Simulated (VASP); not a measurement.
# Cr (Cmmm) in VASP: single point with PBE

Aim: the single point of Cr with PBE.

Everything below comes from runs of VASP 6.6.1. Logs are shortened: lines on timing, memory, paths and dates and some standing lists are left out, and cuts for length are marked.

### 1 The cell of the first run

Symmetry: Cmmm, No. 65, orthorhombic system. The conventional cell has a = 2.406 Å, b = 4.563 Å, c = 2.242 Å, α = 90.00°, β = 90.00°, γ = 90.00°. Cr (site symmetry mmm) has 8 Cr at 2.24 to 2.58 Å within 3.0 Å.

### 2 Single point, PBE

File INCAR:

```
PREC = Accurate
ENCUT = 700
EDIFF = 1E-6
ISMEAR = 0
SIGMA = 0.1
LREAL = F
LASPH = T
NELM = 120
ALGO = Normal
ISIF = 2
LWAVE = F
LCHARG = T
GGA = PE
LELF = T
LVHAR = T
NBANDS = 13
GGA_COMPAT = F
```

File KPOINTS:

```
Automatic mesh
0
Gamma
  20 20 18
```

File POSCAR:

```
Cr
1.0
    1.2028230342     -2.2813414293      0.0000000000
    1.2028230342      2.2813414293      0.0000000000
    0.0000000000      0.0000000000      2.2421601491
Cr
1
Direct
    0.0000000000      0.0000000000      0.0000000000
```

Potentials or basis: VASP PAW PBE potentials, release 64 (Cr_sv).

On the command line:

```console
> cat potpaw_PBE.64/Cr_sv/POTCAR > POTCAR
> mpirun -np 1 vasp_std > vasp.out
```

OUTCAR:

```text
PREC = Accurate
   ENCUT = 700
   EDIFF = 1E-6
   ISMEAR = 0
   LREAL = F
   LASPH = T
   NELM = 120
   ISIF = 2
   GGA = PE

 ion  position               nearest neighbor table
   1  0.000  0.000  0.000-

  LATTYP: Found a base centered orthorhombic cell.
 ALAT       =     2.4056460684
 B/A-ratio  =     1.8966559206
 C/A-ratio  =     0.9320407430

  Lattice vectors:

 A1 = (   1.2028230342,  -2.2813414293,   0.0000000000)
 A2 = (   1.2028230342,   2.2813414293,   0.0000000000)
 A3 = (   0.0000000000,   0.0000000000,   2.2421601491)

Analysis of symmetry for initial positions (statically):
=====================================================================
 Subroutine PRICEL returns:
 Original cell was already a primitive cell.

 Routine SETGRP: Setting up the symmetry group for a
 base centered orthorhombic supercell.

 Subroutine GETGRP returns: Found  8 space group operations
 (whereof  8 operations were pure point group operations)
 out of a pool of  8 trial point group operations.

The static configuration has the point symmetry D_2h.

Analysis of symmetry for dynamics (positions and initial velocities):
=====================================================================
 Subroutine PRICEL returns:
 Original cell was already a primitive cell.

 Routine SETGRP: Setting up the symmetry group for a
 base centered orthorhombic supercell.

 Subroutine GETGRP returns: Found  8 space group operations
 (whereof  8 operations were pure point group operations)
 out of a pool of  8 trial point group operations.

The dynamic configuration has the point symmetry D_2h.

 Subroutine INISYM returns: Found  8 space group operations
 (whereof  8 operations are pure point group operations),
 and found     1 'primitive' translations

----------------------------------------------------------------------------------------

                                     Primitive cell

  volume of cell :      12.3052

  direct lattice vectors                    reciprocal lattice vectors
     1.202823034 -2.281341429  0.000000000     0.415688747 -0.219169298  0.000000000
     1.202823034  2.281341429  0.000000000     0.415688747  0.219169298  0.000000000
     0.000000000  0.000000000  2.242160149     0.000000000  0.000000000  0.445998472

  length of vectors
     2.579011820  2.579011820  2.242160149     0.469927990  0.469927990  0.445998472
[... 84 lines left out ...]
   NFREE  =      0    steps in history (QN), initial steepest desc. (CG)
   ISIF   =      2    stress and relaxation
   ISYM   =      2    0-nonsym 1-usesym 2-fastsym
   POTIM  = 0.5000    time-step for ionic-motion
   TEBEG  =    0.0;   TEEND  =   0.0 temperature during run
   PSTRESS=    0.0 pullay stress
   NELECT =      14.0000    total number of electrons
   NUPDOWN=      -1.0000    fix difference up-down
   EMIN   =  10.00;   EMAX   =-10.00  energy-range for DOS
   EFERMI =   0.00;   METHOD = LEGACY
   ISMEAR =     0;   SIGMA  =   0.10  broadening in eV -4-tet -1-fermi 0-gaus
   EFERMI_NEDOS =   21; number of points for ismear=-14 and -15
   IALGO  =     38    algorithm
   IMIX   =      4    mixing-type and parameters
     AMIX     =   0.40;   BMIX     =  1.00
     AMIX_MAG =   1.60;   BMIX_MAG =  1.00
  volume/ion in A,a.u.               =      12.31        83.04
  Fermi-wavevector in a.u.,A,eV,Ry     =   1.709049  3.229635 39.740577  2.920850
  Thomas-Fermi vector in A             =   2.787605
   LORBIT       =      0    0 simple, 1 ext, 2 COOP (PROOUT), +10 PAW based schemes
   GGA     = PE    functional components
   LHFCALC =     F    Hartree Fock is set to
   AEXX    =    0.0000 exact exchange contribution
   IVDW    =     0    specifies the selected vdW correction
   LEPSILON=     F    determine dielectric tensor
   LRPA    =     F    only Hartree local field effects (RPA)
 non-spin polarized calculation
 Gauss-broadening in eV      SIGMA  =   0.10
  energy-cutoff  :      700.00
  volume of cell :       12.31
 maximum number of plane-waves:       528
   NGX = 11   NGY = 11   NGZ =  9

 number of electron      13.9999990 magnetization

 Free energy of the ion-electron system (eV)
  ---------------------------------------------------
  ext. energy  EPLUGINS =         0.00000000
  ---------------------------------------------------
  free energy    TOTEN  =        -8.86275095 eV

  energy without entropy =       -8.85747023  energy(sigma->0) =       -8.86011059

 E-fermi :  12.9931     XC(G=0): -13.2769

 val. band max:       12.9917417106   @ k =   0.3500   0.3500   0.4444
 cond. band min:      12.9949008414   @ k =  -0.3500   0.3000   0.4444
 fundamental gap:      0.0031591307
 Fermi energy:        12.9930524612

 k-point     1 :       0.0000    0.0000    0.0000
  band No.  band energies     occupation
      1     -58.7563      2.00000
      2     -29.6457      2.00000
      3     -29.5078      2.00000
      4     -29.3083      2.00000
      5       5.4173      2.00000
      6       9.6776      2.00000
      7      11.6800      2.00000
      8      13.0557      0.37569
      9      15.5595      0.00000
     10      15.7664      0.00000
     11      31.4332      0.00000
     12      34.6132      0.00000
     13      37.3485      0.00000
[... 354 lines left out ...]
  band No.  band energies     occupation
      1     -58.6321      2.00000
      2     -30.1690      2.00000
      3     -29.7789      2.00000
      4     -29.2425      2.00000
      5       8.4473      2.00000
      6      10.2448      2.00000
      7      11.7504      2.00000
      8      14.4590      0.00000
      9      14.5323      0.00000
     10      15.3243      0.00000
     11      25.4154      0.00000
     12      28.8340      0.00000
     13      35.8812      0.00000

 [... further k-points ...]

------------------------ aborting loop because EDIFF is reached ----------------------------------------

  FORCE on cell =-STRESS in cart. coord.  units (eV):
  Direction    XX          YY          ZZ          XY          YZ          ZX
  --------------------------------------------------------------------------------------
  -------------------------------------------------------------------------------------
  Total       -0.0695702     -0.0598226     -0.0501376      0.0000000      0.0000000      0.0000000
  in kB       -9.0582679     -7.7891050     -6.5280857      0.0000000      0.0000000      0.0000000
  external PRESSURE =      -7.7918195 kB  Pullay stress =       0.0000000 kB

 VOLUME and BASIS-vectors are now :
 -----------------------------------------------------------------------------
  energy-cutoff  :      700.00
  volume of cell :       12.31
      direct lattice vectors                 reciprocal lattice vectors
     1.202823034 -2.281341429  0.000000000     0.415688747 -0.219169298  0.000000000
     1.202823034  2.281341429  0.000000000     0.415688747  0.219169298  0.000000000
     0.000000000  0.000000000  2.242160149     0.000000000  0.000000000  0.445998472

 POSITION                                       TOTAL-FORCE (eV/Angst)
 -----------------------------------------------------------------------------------
      0.00000      0.00000      0.00000         0.000000      0.000000      0.000000
 -----------------------------------------------------------------------------------
    total drift:                                0.000000     -0.000000      0.000000

  FREE ENERGIE OF THE ION-ELECTRON SYSTEM (eV)
  ---------------------------------------------------
  free  energy   TOTEN  =        -8.8627509524 eV

  energy  without entropy=       -8.8574702291  energy(sigma->0) =       -8.86011059
```

Wall time 84 s (1 thread of Intel Xeon Platinum 8559C (Emerald Rapids), shared host); peak memory 0.35 GiB.

What came out:

* Free energy: -8.8628 eV
* Pressure: -0.8 GPa
* Band gap on the k mesh: zero (bands 7 and 8 overlap by 1.04 eV)

Levels at points of the mesh, in eV from the Fermi level:
```csv
k point,band 3,band 4,band 5,band 6,band 7,band 8,band 9,band 10,band 11,band 12
"(0.00, 0.00, 0.00)",-42.50,-42.30,-7.58,-3.32,-1.31,0.06,2.57,2.77,18.44,21.62
"(0.50, 0.00, 0.00)",-42.80,-42.21,-4.10,-2.52,0.40,1.09,2.28,2.50,8.62,14.91
"(0.50, 0.50, 0.00)",-42.62,-42.24,-4.11,-2.79,-0.64,1.22,2.42,2.57,7.32,18.00
"(0.00, 0.00, 0.50)",-42.49,-42.36,-2.94,-0.52,-0.33,0.03,0.47,0.68,8.39,24.10
"(0.50, 0.00, 0.50)",-43.22,-42.65,-4.47,-2.23,-0.76,2.71,3.95,8.06,8.11,14.62
"(0.50, 0.50, 0.50)",-43.10,-42.47,-4.48,-2.33,-0.08,2.67,3.64,6.90,6.99,13.72
```

Caveat: the run has no spin polarisation.
